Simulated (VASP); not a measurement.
Input of a VASP 6.6.1 run:

File INCAR:

```
PREC = Accurate ; ENCUT = 520
EDIFF = 1E-6 ; ISMEAR = 0
SIGMA = 0.05 ; LREAL = F
LASPH = T ; NELM = 60
ALGO = Normal ; ISIF = 2
LWAVE = F ; LCHARG = T
GGA = PE ; LELF = T
LVHAR = T ; NBANDS = 36
```

Contents of KPOINTS:

```
Automatic mesh
0
Gamma
  10 10 2
```

POSCAR

```
BN
1.0
   -2.5545800960      0.0000000000      0.0000000000
   -1.2772900480     -2.2123312592      0.0000000000
   -0.5109160192      0.0000000000     12.6735436055
B N
6 6
Direct
    0.6541829430      0.6666666667      0.0624186182
    0.5875162764      0.6666666667      0.3957519516
    0.5208496097      0.6666666667      0.7290852849
    0.1541829430      0.3333333333      0.8957519516
    0.2875162764      0.3333333333      0.2290852849
    0.2208496097      0.3333333333      0.5624186182
    0.4791570570      0.6666666667      0.9375480484
    0.6124903903      0.6666666667      0.2708813818
    0.5458237236      0.6666666667      0.6042147151
    0.1791570570      0.3333333333      0.7708813818
    0.3124903903      0.3333333333      0.1042147151
    0.2458237236      0.3333333333      0.4375480484
```

Potentials or basis: VASP PAW PBE potentials, release 64 (B, N).

Launch:

```sh
$ cat potpaw_PBE.64/B/POTCAR potpaw_PBE.64/N/POTCAR > POTCAR
$ mpirun -np 1 vasp_std > vasp.out
```

(1) What does it give for the band gap on the k mesh?

(2) What does it give for the pressure?

## Answers

(1) 4.95 eV (least direct gap 7.09 eV).

(2) 0.1 GPa.

Caveat: the cell differs from its parent crystal (the part above a cut slid along it); the stress differs along the axes, from -3 to 2 GPa; forces of over 1 eV/Å act on the atoms, so gaps and moduli don't describe the material at rest.

Time and hardware: the PBE single point behind this (12 atoms in its input) took 3.9 min (wall time) on one MPI rank of Intel Xeon Platinum 8488C (Sapphire Rapids). The host was shared with other jobs, which can slow a run.
